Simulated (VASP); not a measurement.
# H3Rh (P4/mmm) in VASP: notebook

Runs on H3Rh. Level: PBE. Tasks: single point, relaxation of cell and atoms.

All numbers are computed with VASP 6.6.1; they aren't measurements. Logs are shortened: lines on timing, memory, paths and dates and some standing lists are left out, and cuts for length are marked.

## Step 1: The cell of the first run

It takes space group P4/mmm (No. 123, tetragonal). The conventional cell has a = 3.779 Å, b = 3.779 Å, c = 2.656 Å, α = 90.00°, β = 90.00°, γ = 90.00°. Within 3.1 Å of H (site symmetry 4/mmm) lie 10 H at 2.31 to 2.66 Å and 4 Rh at 2.67 Å. H (site symmetry mmm) has 10 H at 2.31 to 2.67 Å and 4 Rh at 2.31 Å within 3.1 Å. Rh (site symmetry 4/mmm) has 12 H at 2.31 to 2.67 Å and 2 Rh at 2.66 Å within 3.1 Å.

The cell was generated, and may not be a known phase.

## Step 2: Single point, PBE

Input file INCAR:

```
SYSTEM = H3Rh
PREC = Accurate
ENCUT = 500
EDIFF = 1E-6
ISMEAR = 0
SIGMA = 0.1
LREAL = .False.
LASPH = .True.
NELM = 120
ALGO = Normal
ISIF = 2
LWAVE = .False.
LCHARG = .False.
GGA = PE
NBANDS = 17
GGA_COMPAT = .False.
```

Input file KPOINTS:

```
regular mesh
0
Gamma
  4 4 6
  0 0 0
```

Input file POSCAR:

```
H3Rh
1.0
    3.7786835700      0.0000000000      0.0000000000
    0.0000000000      3.7786835700      0.0000000000
    0.0000000000      0.0000000000      2.6555962700
H Rh
3 1
Direct
    0.5000000000      0.5000000000      0.0000000000
    0.5000000000      0.0000000000      0.5000000000
    0.0000000000      0.5000000000      0.5000000000
    0.0000000000      0.0000000000      0.0000000000
```

Potentials or basis: VASP PAW PBE potentials, release 64 (H, Rh_pv).

Launch:

```sh
$ cat potpaw_PBE.64/H/POTCAR potpaw_PBE.64/Rh_pv/POTCAR > POTCAR
$ mpirun -np 1 vasp_std > vasp.out
```

OUTCAR:

```text
SYSTEM = H3Rh
   PREC = Accurate
   ENCUT = 500
   EDIFF = 1E-6
   ISMEAR = 0
   LREAL = .False.
   LASPH = .True.
   NELM = 120
   ISIF = 2
   GGA = PE

 ion  position               nearest neighbor table
   1  0.500  0.500  0.000-
   2  0.500  0.000  0.500-
   3  0.000  0.500  0.500-
   4  0.000  0.000  0.000-

  LATTYP: Found a simple tetragonal cell.
 ALAT       =     3.7786835700
 C/A-ratio  =     0.7027834485

  Lattice vectors:

 A1 = (   3.7786835700,   0.0000000000,   0.0000000000)
 A2 = (   0.0000000000,   3.7786835700,   0.0000000000)
 A3 = (   0.0000000000,   0.0000000000,   2.6555962700)

Analysis of symmetry for initial positions (statically):
=====================================================================
 Subroutine PRICEL returns:
 Original cell was already a primitive cell.

 Routine SETGRP: Setting up the symmetry group for a
 simple tetragonal supercell.

 Subroutine GETGRP returns: Found 16 space group operations
 (whereof 16 operations were pure point group operations)
 out of a pool of 16 trial point group operations.

The static configuration has the point symmetry D_4h.

Analysis of symmetry for dynamics (positions and initial velocities):
=====================================================================
 Subroutine PRICEL returns:
 Original cell was already a primitive cell.

 Routine SETGRP: Setting up the symmetry group for a
 simple tetragonal supercell.

 Subroutine GETGRP returns: Found 16 space group operations
 (whereof 16 operations were pure point group operations)
 out of a pool of 16 trial point group operations.

The dynamic configuration has the point symmetry D_4h.

 Subroutine INISYM returns: Found 16 space group operations
 (whereof 16 operations are pure point group operations),
 and found     1 'primitive' translations

----------------------------------------------------------------------------------------

                                     Primitive cell

  volume of cell :      37.9178

  direct lattice vectors                    reciprocal lattice vectors
     3.778683570  0.000000000  0.000000000     0.264642429  0.000000000  0.000000000
     0.000000000  3.778683570  0.000000000     0.000000000  0.264642429  0.000000000
     0.000000000  0.000000000  2.655596270     0.000000000  0.000000000  0.376563264

  length of vectors
     3.778683570  3.778683570  2.655596270     0.264642429  0.264642429  0.376563264

  position of ions in fractional coordinates (direct lattice)
     0.500000000  0.500000000  0.000000000
     0.500000000  0.000000000  0.500000000
     0.000000000  0.500000000  0.500000000
     0.000000000  0.000000000  0.000000000

  ion indices of the primitive-cell ions
   primitive index   ion index
                 1           1
                 2           2
                 3           3
                 4           4

----------------------------------------------------------------------------------------

 KPOINTS: regular mesh

Automatic generation of k-mesh.
 Grid dimensions read from file:
 generate k-points for:    4    4    6

 Generating k-lattice:

  Cartesian coordinates                     Fractional coordinates (reciprocal lattice)
     0.066160607  0.000000000  0.000000000     0.250000000  0.000000000  0.000000000
     0.000000000  0.066160607  0.000000000     0.000000000  0.250000000  0.000000000
     0.000000000  0.000000000  0.062760544     0.000000000  0.000000000  0.166666667

  Length of vectors
     0.066160607  0.066160607  0.062760544

  Shift w.r.t. Gamma in fractional coordinates (k-lattice)
     0.000000000  0.000000000  0.000000000

 Subroutine IBZKPT returns following result:
 ===========================================

 Found     24 irreducible k-points:

 Following reciprocal coordinates:
            Coordinates               Weight
  0.000000  0.000000  0.000000      1.000000
  0.250000  0.000000  0.000000      4.000000
  0.500000  0.000000  0.000000      2.000000
  0.250000  0.250000  0.000000      4.000000
  0.500000  0.250000  0.000000      4.000000
  0.500000  0.500000  0.000000      1.000000
[... 16 lines left out ...]
  0.500000  0.250000  0.500000      4.000000
  0.500000  0.500000  0.500000      1.000000
   k-points           NKPTS =     24   k-points in BZ     NKDIM =     24   number of bands    NBANDS=     17
   number of dos      NEDOS =    301   number of ions     NIONS =      4
   total plane-waves  NPLWV =  15680
   dimension x,y,z NGX =    28 NGY =   28 NGZ =   20
   dimension x,y,z NGXF=    56 NGYF=   56 NGZF=   40
   ions per type =               3   1
   NGX,Y,Z   is equivalent  to a cutoff of  12.32, 12.32, 12.52 a.u.
   NGXF,Y,Z  is equivalent  to a cutoff of  24.64, 24.64, 25.04 a.u.
 SYSTEM =  H3Rh
   PREC   = accura    normal or accurate (medium, high low for compatibility)
   ISTART =      0    job   : 0-new  1-cont  2-samecut
   ICHARG =      2    charge: 1-file 2-atom 10-const
   ISPIN  =      1    spin polarized calculation?
   LNONCOLLINEAR =      F non collinear calculations
   LSORBIT =      F    spin-orbit coupling
   LASPH  =      T    aspherical Exc in radial PAW
   ENCUT  =  500.0 eV  36.75 Ry    6.06 a.u.   6.89  6.89  4.84*2*pi/ulx,y,z
   NELM   =    120;   NELMIN=  2; NELMDL= -5     # of ELM steps
   EDIFF  = 0.1E-05   stopping-criterion for ELM
   LREAL  =      F    real-space projection
   EDIFFG = 0.1E-04   stopping-criterion for IOM
   NSW    =      0    number of steps for IOM
   IBRION =     -1    ionic relax: 0-MD 1-quasi-New 2-CG
   NFREE  =      0    steps in history (QN), initial steepest desc. (CG)
   ISIF   =      2    stress and relaxation
   ISYM   =      2    0-nonsym 1-usesym 2-fastsym
   POTIM  = 0.5000    time-step for ionic-motion
   TEBEG  =    0.0;   TEEND  =   0.0 temperature during run
   PSTRESS=    0.0 pullay stress
   NELECT =      18.0000    total number of electrons
   NUPDOWN=      -1.0000    fix difference up-down
   EMIN   =  10.00;   EMAX   =-10.00  energy-range for DOS
   EFERMI =   0.00;   METHOD = LEGACY
   ISMEAR =     0;   SIGMA  =   0.10  broadening in eV -4-tet -1-fermi 0-gaus
   EFERMI_NEDOS =   21; number of points for ismear=-14 and -15
   IALGO  =     38    algorithm
   IMIX   =      4    mixing-type and parameters
     AMIX     =   0.40;   BMIX     =  1.00
     AMIX_MAG =   1.60;   BMIX_MAG =  1.00
  volume/ion in A,a.u.               =       9.48        63.97
  Fermi-wavevector in a.u.,A,eV,Ry     =   1.277080  2.413330 22.190181  1.630932
  Thomas-Fermi vector in A             =   2.409699
   LORBIT       =      0    0 simple, 1 ext, 2 COOP (PROOUT), +10 PAW based schemes
   GGA     = PE    functional components
   LHFCALC =     F    Hartree Fock is set to
   AEXX    =    0.0000 exact exchange contribution
   IVDW    =     0    specifies the selected vdW correction
   LEPSILON=     F    determine dielectric tensor
   LRPA    =     F    only Hartree local field effects (RPA)
 non-spin polarized calculation
 Gauss-broadening in eV      SIGMA  =   0.10
  energy-cutoff  :      500.00
  volume of cell :       37.92
 maximum number of plane-waves:       984
 NGX is ok and might be reduce to    28

 number of electron      18.0000001 magnetization

 Free energy of the ion-electron system (eV)
  ---------------------------------------------------
  ext. energy  EPLUGINS =         0.00000000
  ---------------------------------------------------
  free energy    TOTEN  =       -13.14784893 eV

  energy without entropy =      -13.12678979  energy(sigma->0) =      -13.13731936

 E-fermi :   2.6938     XC(G=0): -10.1876

 val. band max:        2.6935041166   @ k =   0.0000   0.0000   0.0000
 cond. band min:       2.6986547464   @ k =   0.2500   0.0000   0.0000
 fundamental gap:      0.0051506298
 Fermi energy:         2.6937929724

 k-point     1 :       0.0000    0.0000    0.0000
  band No.  band energies     occupation
      1     -43.1165      2.00000
      2     -43.1165      2.00000
      3     -42.9948      2.00000
      4      -5.2616      2.00000
      5      -1.4710      2.00000
      6      -0.8875      2.00000
[... 9 lines left out ...]
     16      17.5478      0.00000
     17      18.1564      0.00000

 k-point     2 :       0.2500    0.0000    0.0000
  band No.  band energies     occupation
      1     -43.1205      2.00000
      2     -43.1163      2.00000
      3     -42.9947      2.00000
      4      -4.6240      2.00000
      5      -1.5975      2.00000
      6      -0.8133      2.00000
[... 9 lines left out ...]
     16      18.8331      0.00000
     17      19.0466      0.00000

 k-point     3 :       0.5000    0.0000    0.0000
  band No.  band energies     occupation
      1     -43.1245      2.00000
      2     -43.1160      2.00000
      3     -42.9945      2.00000
      4      -3.0323      2.00000
      5      -2.9307      2.00000
      6      -0.6359      2.00000
[... 9 lines left out ...]
     16      19.3164      0.00000
     17      20.1019      0.00000

 k-point     4 :       0.2500    0.2500    0.0000
  band No.  band energies     occupation
      1     -43.1202      2.00000
      2     -43.1202      2.00000
      3     -42.9945      2.00000
      4      -4.0066      2.00000
      5      -1.3080      2.00000
      6      -0.9160      2.00000
[... 9 lines left out ...]
     16      19.3785      0.00000
     17      19.9515      0.00000

 k-point     5 :       0.5000    0.2500    0.0000
  band No.  band energies     occupation
      1     -43.1242      2.00000
      2     -43.1199      2.00000
      3     -42.9943      2.00000
      4      -2.5176      2.00000
      5      -2.3550      2.00000
      6      -0.6275      2.00000
[... 9 lines left out ...]
     16      19.9502      0.00000
     17      20.2843      0.00000

 k-point     6 :       0.5000    0.5000    0.0000
  band No.  band energies     occupation
      1     -43.1239      2.00000
      2     -43.1239      2.00000
      3     -42.9942      2.00000
      4      -1.6105      2.00000
      5      -1.0036      2.00000
      6      -0.9938      2.00000
[... 9 lines left out ...]
     16      21.4621      0.00000
     17      21.4621      0.00000

 k-point     7 :       0.0000    0.0000    0.1667
  band No.  band energies     occupation
      1     -43.1056      2.00000
      2     -43.1056      2.00000
      3     -43.1046      2.00000
      4      -4.6706      2.00000
      5      -1.0568      2.00000
      6      -0.1741      2.00000
[... 9 lines left out ...]
     16      18.5124      0.00000
     17      18.5124      0.00000

 k-point     8 :       0.2500    0.0000    0.1667
  band No.  band energies     occupation
      1     -43.1094      2.00000
      2     -43.1054      2.00000
      3     -43.1044      2.00000
      4      -4.0704      2.00000
      5      -1.2305      2.00000
      6      -0.0863      2.00000
[... 9 lines left out ...]
     16      16.1635      0.00000
     17      18.2680      0.00000
[... 203 lines left out ...]
      1     -43.4264      2.00000
      2     -43.0728      2.00000
      3     -43.0728      2.00000
      4      -0.8986      2.00000
      5      -0.5040      2.00000
      6       0.2059      2.00000
[... 9 lines left out ...]
     16      16.3994      0.00000
     17      16.4031      0.00000

 k-point    20 :       0.2500    0.0000    0.5000
  band No.  band energies     occupation
      1     -43.4259      2.00000
      2     -43.0761      2.00000
      3     -43.0726      2.00000
      4      -1.5695      2.00000
      5       0.0929      2.00000
      6       0.2414      2.00000
[... 9 lines left out ...]
     16      14.9079      0.00000
     17      16.1075      0.00000

 k-point    21 :       0.5000    0.0000    0.5000
  band No.  band energies     occupation
      1     -43.4254      2.00000
      2     -43.0793      2.00000
      3     -43.0724      2.00000
      4      -2.0016      2.00000
      5       0.2772      2.00000
      6       0.8645      2.00000
[... 9 lines left out ...]
     16      15.7992      0.00000
     17      17.3736      0.00000

 k-point    22 :       0.2500    0.2500    0.5000
  band No.  band energies     occupation
      1     -43.4254      2.00000
      2     -43.0759      2.00000
      3     -43.0758      2.00000
      4      -1.6032      2.00000
      5      -1.0085      2.00000
      6       0.3675      2.00000
[... 9 lines left out ...]
     16      15.4304      0.00000
     17      18.6649      0.00000

 k-point    23 :       0.5000    0.2500    0.5000
  band No.  band energies     occupation
      1     -43.4249      2.00000
      2     -43.0791      2.00000
      3     -43.0756      2.00000
      4      -1.8945      2.00000
      5      -1.1838      2.00000
      6       0.5057      2.00000
[... 9 lines left out ...]
     16      14.1026      0.00000
     17      19.7776      0.00000

 k-point    24 :       0.5000    0.5000    0.5000
  band No.  band energies     occupation
      1     -43.4244      2.00000
      2     -43.0788      2.00000
      3     -43.0788      2.00000
      4      -1.7818      2.00000
      5      -1.7818      2.00000
      6       0.1474      2.00000
[... 9 lines left out ...]
     16      12.3152      0.00000
     17      23.4470      0.00000

------------------------ aborting loop because EDIFF is reached ----------------------------------------

  FORCE on cell =-STRESS in cart. coord.  units (eV):
  Direction    XX          YY          ZZ          XY          YZ          ZX
  --------------------------------------------------------------------------------------
  -------------------------------------------------------------------------------------
  Total       -8.6804631     -8.6804631     -1.3192037      0.0000000      0.0000000      0.0000000
  in kB     -366.7839951   -366.7839951    -55.7415908      0.0000000      0.0000000      0.0000000
  external PRESSURE =    -263.1031937 kB  Pullay stress =       0.0000000 kB

 VOLUME and BASIS-vectors are now :
 -----------------------------------------------------------------------------
  energy-cutoff  :      500.00
  volume of cell :       37.92
      direct lattice vectors                 reciprocal lattice vectors
     3.778683570  0.000000000  0.000000000     0.264642429  0.000000000  0.000000000
     0.000000000  3.778683570  0.000000000     0.000000000  0.264642429  0.000000000
     0.000000000  0.000000000  2.655596270     0.000000000  0.000000000  0.376563264

 POSITION                                       TOTAL-FORCE (eV/Angst)
 -----------------------------------------------------------------------------------
      1.88934      1.88934      0.00000         0.000000      0.000000      0.000000
      1.88934      0.00000      1.32780         0.000000      0.000000      0.000000
      0.00000      1.88934      1.32780         0.000000      0.000000      0.000000
      0.00000      0.00000      0.00000         0.000000      0.000000      0.000000
 -----------------------------------------------------------------------------------
    total drift:                               -0.000000     -0.000000      0.000000

  FREE ENERGIE OF THE ION-ELECTRON SYSTEM (eV)
  ---------------------------------------------------
  free  energy   TOTEN  =       -13.1478489303 eV

  energy  without entropy=      -13.1267897876  energy(sigma->0) =      -13.13731936
```

Wall time 21 s (1 thread of Intel Xeon 8259CL, shared host); peak memory 0.14 GiB.

Results:

```yaml
Free_energy: -13.1478 eV
Pressure: -26.3 GPa
Band_gap_on_the_k_mesh: zero (bands 9 and 10 overlap by 2.01 eV)
```

Caveat: the k points lie up to 0.42 Å⁻¹ apart, too coarse for converged energies and pressures of a metal.

(Continued in part 2 of 2.)

The gap in the log of VASP goes by the Fermi energy; the results here count the filled bands.